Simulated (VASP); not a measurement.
ZrH:

```
Zr H
1.0
     2.86617    0.00000    0.00000
    -1.43309    2.48218    0.00000
     0.00000    0.00000    2.80667
Zr H
1 1
Direct
  0.00000 0.00000 0.00000
  0.33333 0.66667 0.50000
```

The cell was generated, and may not be a known phase.

```yaml
Program: VASP 6.6.1
Task: relaxation of cell and atoms
Functional: PBE
Potentials_or_basis: VASP PAW PBE potentials, release 64 (Zr_sv, H)
Cutoff: 500 eV
k_mesh: 6 × 6 × 6
Occupations: gaussian, width 0.1 eV
Spin: no spin polarisation
```

At the start: pressure 37.4 GPa; volume 9.98 Å³/atom.

Question: How do energy, volume and symmetry change on relaxing?

Answer: Over 5 steps the energy falls by 263.7 meV/atom and the volume is 12.56 Å³/atom (+25.8 %); space group P-6m2 (No. 187, to 0.1 Å) before and after.

The path:
| step | energy change (eV) | largest force (eV/Å) | pressure (GPa) | volume (Å³) |
| --- | --- | --- | --- | --- |
| 1 | 0.0000 | 0.0000 | 37.38 | 19.97 |
| 2 | -0.4573 | 0.0000 | -8.60 | 27.47 |
| 3 | -0.5264 | 0.0000 | -0.09 | 25.06 |
| 4 | -0.5263 | 0.0000 | -0.56 | 25.17 |
| 5 | -0.5274 | 0.0000 | -0.34 | 25.11 |

Final structure:
```
Zr H
1.0
     3.13664    0.00000    0.00000
    -1.56832    2.71641    0.00000
     0.00000    0.00000    2.94760
Zr H
1 1
Cartesian
  0.0000 0.0000 2.9476
  0.0000 1.8109 1.4738
```

Caveat: the k points lie up to 0.39 Å⁻¹ apart in the final cell, too coarse for converged energies and pressures of a metal; the volume moved by over 15 % at a fixed basis, so the end points are rough; an odd number of electrons without spin polarisation forces a metal; a magnetic or distorted state may lie lower.

The PBE cell relaxation behind this (2 atoms in its input) took 18 s of wall time on one MPI rank of Intel Xeon 8481C. Launch command: `mpirun -np 1 vasp_std > vasp.out`. The host was shared with other jobs, which can slow a run.
